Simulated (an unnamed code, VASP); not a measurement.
# BeSe2: VASP beside the unnamed code

```
Be Se
1.0
     3.70000    0.00000    0.00000
     0.00000    3.70000    0.00000
     0.00000    0.00000    8.85000
Be Se
2 4
Direct
  0.50000 0.50000 0.00000
  0.00000 0.00000 0.00000
  0.50000 0.00000 0.86000
  0.00000 0.50000 0.14000
  0.50000 0.50000 0.50000
  0.00000 0.00000 0.50000
```

Alike in both runs: task relaxation of cell and atoms; functional PBE; k mesh 4 × 4 × 2; occupations gaussian, width 0.2 eV; no spin polarisation.

|  | VASP | unnamed code |
| --- | --- | --- |
| version | VASP 6.6.1 | unnamed code |
| potentials or method | VASP PAW PBE potentials, release 64 (Be, Se), cutoff 600 eV | scalar-relativistic, plane waves, PAW |
| valence electrons in the cell | 28 | 68 |

|  | VASP | unnamed code | unnamed code less VASP |
| --- | --- | --- | --- |
| gap on the k mesh at the Fermi level, each at its own relaxed structure (eV) | none | none | - |
| relaxed volume (Å³/atom) | 24.52 | 23.83 | -0.696 |
| relaxed cell length with the largest relative difference (Å) | 10.796 | 10.461 | -0.3347 |

A gap of «none» marks a metal or a gap that the smearing closes. VASP's potentials hold 28 valence electrons a cell and the unnamed code's 68, so a difference there can come from the potentials and not from the codes.

The k mesh is coarse, so the values compare programs but aren't converged. Noted on VASP's run: the volume moved by over 15 %.

Run times:

- unnamed code: 22 s of wall time on 1 thread of an AMD EPYC 7R43 (Zen 3), started by `dft run input.yaml --threads 1 --pin off --max-ram 2560MiB --backend cpu --events-out ev --progress --plain --runs-dir out`.

Each run was timed once on a shared host, so it is rough. The unnamed code's time covers its whole relaxation, of 6 steps. The unnamed code was a development build.
